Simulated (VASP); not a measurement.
Write the native input for VASP 6.6.1 that does the following.

| Item | Value |
| --- | --- |
| Task | single point |
| Functional | PBE |
| Potentials or basis | VASP PAW PBE potentials, release 64 (Hg) |
| Cutoff | 520 eV |
| k mesh | 12 × 12 × 12 |
| Occupations | fermi-dirac, width 0.05 eV |
| Spin | no spin polarisation |
| Dipole correction | no |
| Further INCAR settings | ALGO = Normal; EDIFF = 1e-06; NBANDS = 12 |

The structure of Hg lies in POSCAR:

```
Hg
1.0
    3.1242367608      0.0000000000      0.0000000000
    0.0000000000      3.1242367608      0.0000000000
    0.0000000000      0.0000000000      3.1242367608
Hg
1
Direct
    0.0000000000      0.0000000000      0.0000000000
```

The input as run:

INCAR

```
SYSTEM = Hg
PREC = Accurate ; ENCUT = 520
EDIFF = 1E-6 ; ISMEAR = -1
SIGMA = 0.05 ; LREAL = .False.
LASPH = .True. ; NELM = 100
ALGO = Normal ; ISIF = 2
LWAVE = .False. ; LCHARG = .False.
GGA = PE ; NBANDS = 12
```

KPOINTS

```
regular mesh
0
Gamma
  12 12 12
  0 0 0
```

Potentials or basis: VASP PAW PBE potentials, release 64 (Hg).

Command:

```sh
$ cat potpaw_PBE.64/Hg/POTCAR > POTCAR
$ mpirun -np 1 vasp_std > vasp.out
```

It gave:

* Pressure: -0.1 GPa
* Band gap on the k mesh: zero (bands 6 and 7 overlap by 4.67 eV)

Caveat: spin-orbit coupling is left out, which moves the levels of the heavy elements.

Wall time 5.5 s on 1 thread of Intel(R) Xeon(R) 6975P-C (Granite Rapids), with other jobs on the host, peak memory 0.15 GiB.
